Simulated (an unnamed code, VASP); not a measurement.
## One calculation of SnO2, two programs

```
Sn O
1.0
     1.61709    0.93363    4.80059
    -1.61709    0.93363    4.80059
     0.00000   -1.86726    4.80059
Sn O
1 2
Direct
  0.50000 0.50000 0.50000
  0.23717 0.23717 0.23717
  0.76283 0.76283 0.76283
```

Alike in both runs: task single point; functional r2SCAN; k mesh 8 × 8 × 8; no spin polarisation.

|  | VASP | unnamed code |
| --- | --- | --- |
| version | VASP 6.6.1 | unnamed code |
| potentials or method | VASP PAW PBE potentials, release 64 (Sn_d, O), cutoff 520 eV | plane waves, PAW |
| occupations | gaussian, width 0.01 eV | fixed |
| valence electrons in the cell | 26 | 26 |

The unnamed code gave:

- pressure (GPa): -7.2
- traceless stress, the component that is largest in VASP (GPa): 1.07

Problem. What did VASP give for the same quantities?

Solution. Pressure (GPa): -6.3; traceless stress, the component that is largest in VASP (GPa): 0.51.

VASP's potentials were made for PBE, not for r2SCAN.

Time and hardware:

- unnamed code: 6.3 s of wall time on 1 thread of an Intel Xeon at 2.3 GHz.

Each time is that of a single run on a host shared with other jobs, which can slow it. A time includes anything else that the run computed. The unnamed code was a development build.
